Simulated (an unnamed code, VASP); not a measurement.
# Two plane-wave programs on V

```
V
1.0
     2.11827    1.22298    0.86567
    -2.11827    1.22298    0.86567
     0.00000   -2.44596    0.86567
V
1
Direct
  0.00000 0.00000 0.00000
```

Alike in both runs: functional PBE; k mesh 27 × 27 × 27; occupations gaussian, width 0.1 eV; no spin polarisation.

The unnamed code relaxed the structure, and its values are those at the end. VASP's run is a single point on that final structure, the one shown.

|  | VASP | unnamed code |
| --- | --- | --- |
| version | VASP 6.6.1 | unnamed code |
| potentials or method | VASP PAW PBE potentials, release 64 (V_sv) | scalar-relativistic, plane waves, PAW |
| plane-wave cutoff (eV) | 500 | 420 |
| valence electrons in the cell | 13 | 13 |

```csv
,VASP,unnamed code,unnamed code less VASP
gap on the k mesh at the Fermi level (eV),none,none,-
pressure (GPa),0.1,0.0,-0.11
```

A gap of «none» marks a metal or a gap that the smearing closes.
